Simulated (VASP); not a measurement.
# Mg2Cl (P3_121) in VASP: notebook, part 2 of 2

VASP 6.6.1. Earlier steps stand in the parts before.

## Step 4: Single point, PBE

This run uses another cell than the first one, of 26.26 Å³/atom.

INCAR reads:

```
PREC = Accurate
ENCUT = 520
EDIFF = 1E-6
ISMEAR = 0
SIGMA = 0.1
LREAL = F
LASPH = T
NELM = 100
ALGO = Normal
ISIF = 2
LWAVE = F
LCHARG = F
GGA = PE
NBANDS = 26
```

KPOINTS reads:

```
Automatic mesh
0
Gamma
  3 3 4
```

POSCAR reads:

```
Mg2Cl
1.0
    6.2833823613      0.0000000000      0.0000000000
   -3.1416911806      5.4415687465      0.0000000000
    0.0000000000      0.0000000000      6.9126175595
Mg Cl
6 3
Direct
    0.4150000000      0.2720000000      0.2130000000
    0.7280000000      0.1430000000      0.5463333333
    0.8570000000      0.5850000000      0.8796666667
    0.2720000000      0.4150000000      0.7870000000
    0.1430000000      0.7280000000      0.4536666667
    0.5850000000      0.8570000000      0.1203333333
    0.4650000000      0.0000000000      0.3333333333
    0.0000000000      0.4650000000      0.6666666667
    0.5350000000      0.5350000000      0.0000000000
```

Potentials or basis: VASP PAW PBE potentials, release 64 (Mg, Cl).

On the command line:

```console
$ cat potpaw_PBE.64/Mg/POTCAR potpaw_PBE.64/Cl/POTCAR > POTCAR
$ mpirun -np 1 vasp_std > vasp.out
```

OUTCAR:

```text
PREC = Accurate
   ENCUT = 520
   EDIFF = 1E-6
   ISMEAR = 0
   LREAL = F
   LASPH = T
   NELM = 100
   ISIF = 2
   GGA = PE

 ion  position               nearest neighbor table
   1  0.415  0.272  0.213-   9 2.05   7 2.06   4 3.33   6 3.34   6 3.34   2 3.38   3 3.38   5 3.40

   2  0.728  0.143  0.546-   7 2.05   8 2.06   6 3.33   5 3.34   5 3.34   1 3.38   3 3.38   4 3.40

   3  0.857  0.585  0.880-   8 2.05   9 2.06   5 3.33   4 3.34   4 3.34   1 3.38   2 3.38   6 3.40
[... 7 lines left out ...]
   7  0.465  0.000  0.333-   6 2.05   2 2.05   1 2.06   5 2.06
   8  0.000  0.465  0.667-   5 2.05   3 2.05   4 2.06   2 2.06
   9  0.535  0.535  0.000-   1 2.05   4 2.05   6 2.06   3 2.06

  LATTYP: Found a hexagonal cell.
 ALAT       =     6.2833823613
 C/A-ratio  =     1.1001427515

  Lattice vectors:

 A1 = (   6.2833823613,   0.0000000000,   0.0000000000)
 A2 = (  -3.1416911806,   5.4415687465,   0.0000000000)
 A3 = (   0.0000000000,   0.0000000000,   6.9126175595)

Analysis of symmetry for initial positions (statically):
=====================================================================
 Subroutine PRICEL returns:
[... 183 lines left out ...]
      2     -17.6790      2.00000
      3     -17.6790      2.00000
      4      -6.7001      2.00000
      5      -6.5191      2.00000
      6      -6.5191      2.00000
[... 279 lines left out ...]
     25       6.0976      0.00000
     26       6.7067      0.00000

------------------------ aborting loop because EDIFF is reached ----------------------------------------

  FORCE on cell =-STRESS in cart. coord.  units (eV):
  Direction    XX          YY          ZZ          XY          YZ          ZX
  --------------------------------------------------------------------------------------
  -------------------------------------------------------------------------------------
  Total       32.6437558     32.6437558     34.2118739      0.0000000      0.0000000      0.0000000
  in kB      221.2842807    221.2842806    231.9141810      0.0000000      0.0000000      0.0000000
  external PRESSURE =     224.8275808 kB  Pullay stress =       0.0000000 kB

 VOLUME and BASIS-vectors are now :
 -----------------------------------------------------------------------------
  energy-cutoff  :      520.00
  volume of cell :      236.35
      direct lattice vectors                 reciprocal lattice vectors
     6.283382361  0.000000000  0.000000000     0.159149952  0.091885268  0.000000000
    -3.141691181  5.441568746  0.000000000     0.000000000  0.183770535  0.000000000
     0.000000000  0.000000000  6.912617560     0.000000000  0.000000000  0.144663001

 POSITION                                       TOTAL-FORCE (eV/Angst)
 -----------------------------------------------------------------------------------
      1.75306      1.48011      1.47239        -2.976255      0.125994      1.999555
      4.12504      0.77814      3.77659         1.379013     -2.640510      1.999555
      3.54697      3.18332      6.08080         1.597242      2.514516      1.999555
      0.40528      2.25825      5.44023         1.597242     -2.514516     -1.999555
     -1.38863      3.96146      3.13602        -2.976255     -0.125994     -1.999555
      0.98335      4.66342      0.83182         1.379013      2.640510     -1.999555
      2.92177      0.00000      2.30421        -0.115886      0.000000     -0.000000
     -1.46089      2.53033      4.60841         0.057943     -0.100360     -0.000000
      1.68080      2.91124      0.00000         0.057943      0.100360     -0.000000
 -----------------------------------------------------------------------------------
    total drift:                                0.000002      0.000003      0.000000

  FREE ENERGIE OF THE ION-ELECTRON SYSTEM (eV)
  ---------------------------------------------------
  free  energy   TOTEN  =        -3.4001931945 eV

  energy  without entropy=       -3.3737363113  energy(sigma->0) =       -3.38696475
```

stdout:

```text
POSCAR found type information on POSCAR MgCl
 POSCAR found :  2 types and       9 ions
 scaLAPACK will be used
 LDA part: xc-table for (Slater+PW92), standard interpolation
 POSCAR, INCAR and KPOINTS ok, starting setup
 FFT: planning ... GRIDC
 FFT: planning ... GRID_SOFT
 FFT: planning ... GRID
 WAVECAR not read
 entering main loop
```

Run time: 2.1 min. Hardware: 1 thread of Oxide Virtual Turin-like, shared host; peak memory 0.32 GiB.

Results:

| Item | Value |
| --- | --- |
| Free energy | -3.4002 eV |
| Pressure | 22.5 GPa |
| Largest force | 3.588 eV/Å |
| Band gap on the k mesh | zero (an odd number of electrons rules out a gap without spin polarisation) |

Forces in eV/Å, atoms in the order of the input:
```
Mg  -2.976  0.126  2.000
Mg   1.379 -2.641  2.000
Mg   1.597  2.515  2.000
Mg   1.597 -2.515 -2.000
Mg  -2.976 -0.126 -2.000
Mg   1.379  2.641 -2.000
Cl  -0.116  0.000  0.000
Cl   0.058 -0.100  0.000
Cl   0.058  0.100  0.000
```

Caveat: the k points lie up to 0.38 Å⁻¹ apart, too coarse for converged energies and pressures of a metal; forces of over 1 eV/Å act on the atoms, so gaps and moduli don't describe the material at rest.

## Step 5: The runs side by side

```csv
task,cell,k mesh,cutoff (eV),gap on the mesh (eV),pressure (GPa),largest force (eV/Å)
relaxation of cell and atoms,"relaxed from a = 6.089, b = 6.089, c = 6.929 Å, angles 90.0, 90.0, 120.0°, 9 atoms, atomic positions A",6 × 6 × 6,600,none,0.0,0.01
single point,"a = 6.089, b = 6.089, c = 6.929 Å, angles 90.0, 90.0, 120.0°, 9 atoms, atomic positions A",3 × 3 × 4,520,none,-0.1,0.02
single point,"a = 6.283, b = 6.283, c = 6.913 Å, angles 90.0, 90.0, 120.0°, 9 atoms, atomic positions B",3 × 3 × 4,520,none,22.5,3.59
```

Alike in all rows: level PBE; potentials or basis VASP PAW PBE potentials, release 64 (Mg, Cl); no spin polarisation; smearing gaussian 0.1 eV.

Caveats: some runs use coarse meshes; forces of over 1 eV/Å act on the atoms, so gaps and moduli don't describe the material at rest (at least some runs).

Total energies depend on the potentials used, so only differences within one code and one set of settings carry meaning.
